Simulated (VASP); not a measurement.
**ZrC: single point with LDA**

The system is ZrC.

```
CELL_PARAMETERS angstrom
0.00000 2.36500 2.36500
2.36500 0.00000 2.36500
2.36500 2.36500 0.00000
ATOMIC_POSITIONS crystal
Zr 0.50000 0.50000 0.50000
C 0.00000 0.00000 0.00000
```

```
Program                : VASP 6.6.1
Task                   : single point
Functional             : LDA
Potentials or basis    : VASP PAW LDA potentials, release 64 (Zr_sv, C)
Cutoff                 : 600 eV
k mesh                 : 10 × 10 × 10
Occupations            : fermi-dirac, width 0.05 eV
Spin                   : no spin polarisation
Dipole correction      : no
Further INCAR settings : ALGO = Normal; EDIFF = 1e-06; NBANDS = 15
```

```
Pressure               : -12.0 GPa
Band gap on the k mesh : zero (bands 8 and 9 overlap by 1.26 eV)
```

Levels at points of the mesh, in eV from the Fermi level:
```tsv
k point	band 4	band 5	band 6	band 7	band 8	band 9	band 10	band 11	band 12	band 13
(0.00, 0.00, 0.00)	-25.75	-11.09	0.93	0.93	0.93	1.02	1.02	1.02	2.73	2.73
(0.50, 0.00, 0.00)	-25.83	-8.04	-5.24	-2.88	-2.88	4.35	4.35	5.16	6.47	9.89
(0.50, 0.50, 0.00)	-26.03	-9.90	-2.05	-1.76	0.05	0.05	4.34	5.48	5.48	7.83
```

It took 46 s on 1 thread of Intel Xeon 8259CL, with other jobs on the host, peak memory 0.16 GiB.

Caveat: the cell stands under tension.
